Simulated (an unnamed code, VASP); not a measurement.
# BP in VASP and in the unnamed code

INCAR

```
SYSTEM = BP
PREC = Accurate ; ENCUT = 420
EDIFF = 1E-6 ; ISMEAR = 0
SIGMA = 0.04 ; LREAL = .FALSE.
LASPH = .TRUE. ; NELM = 120
ALGO = Normal ; ISIF = 2
LWAVE = .FALSE. ; LCHARG = .FALSE.
LDIPOL = .TRUE. ; IDIPOL = 3
DIPOL = 0.5 0.5 0.651 ; GGA = PE
IVDW = 12 ; NBANDS = 26
GGA_COMPAT = .FALSE. ; NELMDL = -8
```

KPOINTS

```
Automatic mesh
0
G
  6 6 1
  0 0 0
```

File POSCAR:

```
BP
1.0
    0.0000000000      6.4112808250      0.0000000000
   -5.5523320652     -3.2056404125      0.0000000000
    0.0000000000      0.0000000000     21.1600000000
B P
4 4
Direct
    0.1666666667      0.3333333333      0.6514445893
    0.1666094695      0.8333029076      0.6514445219
    0.6666388847      0.3333345196      0.6514651205
    0.6666365291      0.8333580156      0.6514427148
    0.3333587493      0.1664231135      0.6512268600
    0.3333004558      0.6666633631      0.6504863083
    0.8335494665      0.1669578336      0.6512071165
    0.8330100724      0.6666186529      0.6512557090
```

Input for the unnamed code:

```yaml
crystal:
  lattice:
    - [0.0, 6.4112813964, 0.0]
    - [-5.55233256, -3.2056406982, 0.0]
    - [0.0, 0.0, 21.16]
  atoms:
    - { symbol: B, position: [0.1666666667, 0.3333333333, 0.6514449295] }
    - { symbol: B, position: [0.1666093413, 0.8333027642, 0.6514448582] }
    - { symbol: B, position: [0.6666386419, 0.3333343785, 0.6514652481] }
    - { symbol: B, position: [0.6666361688, 0.8333578618, 0.6514430576] }
    - { symbol: P, position: [0.3333586524, 0.1664230948, 0.6512266664] }
    - { symbol: P, position: [0.3333002739, 0.6666631667, 0.6504864205] }
    - { symbol: P, position: [0.8335493451, 0.16695783, 0.6512070081] }
    - { symbol: P, position: [0.8330097153, 0.6666184239, 0.6512554572] }
basis:
  ecutwfc: 420
kpoints:
  mp_grid: { grid: [6, 6, 1] }
hamiltonian:
  xc: pbe
  dispersion: d3bj
  pseudopotentials: { kind: paw, paw: { folder: soft_1 } }
scf:
  occupations: { method: gaussian, width: 0.04 }
  n_extra_bands: 8
  max_iter: 160
output:
  forces: true
  eigenvalues: true
  write_density: true
  write_potential: true
  elf: true
  volumetric_format: npy
efield:
  axis: 3
  dipole_correction: true
```

Alike in both runs: task single point; functional PBE; dispersion D3(BJ); k mesh 6 × 6 × 1; occupations gaussian, width 0.04 eV; no spin polarisation.

```csv
,VASP,unnamed code
version,VASP 6.6.1,unnamed code
potentials or method,"VASP PAW PBE potentials, release 64 (B, P), cutoff 420 eV","scalar-relativistic, plane waves, PAW"
valence electrons in the cell,32,32
```

VASP gave:

* gap on the k mesh at the Fermi level (eV): 0.90
* least direct gap on the mesh (eV): 0.90
* rms of the force components (eV/Å): 0.024

Estimate the unnamed code's values.

gap on the k mesh at the Fermi level (eV): 0.89; least direct gap on the mesh (eV): 0.89; rms of the force components (eV/Å): 0.024.

Atom by atom the forces differ by 0.000 eV/Å (rms over components). The unnamed code's warnings: xc potential rough in thin density.

Time and hardware:

- unnamed code: 9.9 s of wall time on 4 threads of an Intel Xeon 6975P-C (Granite Rapids), started by `dft run input.yaml --threads 4 --pin off --max-ram 12288MiB --backend cpu --events-out ev --progress --plain --runs-dir out`.

Each time is that of a single run on a shared host, so it is rough. A run may also have computed things that aren't shown. The unnamed code was a development build. These times show the scale of the cost.
